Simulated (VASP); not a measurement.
Cu8O9 (a cell with a defect), 17 atoms in the cell. The cell holds a defect, 17 atoms: a = 5.801 Å, b = 5.801 Å, c = 5.129 Å, α = 97.69°, β = 97.69°, γ = 72.31°. 

```yaml
Program: VASP 6.6.1
Task: single point
Functional: PBEsol
Potentials_or_basis: VASP PAW PBE potentials, release 64 (Cu, O)
Cutoff: 520 eV
k_mesh: 2 × 2 × 2
Occupations: fermi-dirac, width 0.02 eV
Spin: collinear spin, zero start
Starting_moments: "[0.0, 0.0, 0.0, 0.0, 0.0, 0.0, 0.0, 0.0, 0.0, 0.0, 0.0, 0.0, 0.0, 0.0, 0.0, 0.0, 0.0] μB"
Dipole_correction: no
Further_INCAR_settings: LREAL = Auto; ALGO = Normal; EDIFF = 1e-07; NBANDS = 89
```

Potentials or basis: VASP PAW PBE potentials, release 64 (Cu, O).

Command:

```bash
$ cat potpaw_PBE.64/Cu/POTCAR potpaw_PBE.64/O/POTCAR > POTCAR
$ mpirun -np 1 vasp_std > vasp.out
```

Hardware: 1 thread of Intel(R) Xeon(R) Platinum 8259CL CPU @ 2.50GHz (Skylake/Cascade Lake), on a shared host.

How long does it take, and how much memory?

Run time: 23 min on 1 thread of Intel(R) Xeon(R) Platinum 8259CL CPU @ 2.50GHz (Skylake/Cascade Lake) (shared host), peak memory 0.43 GiB. Counts: scf iterations 25, k points 8.
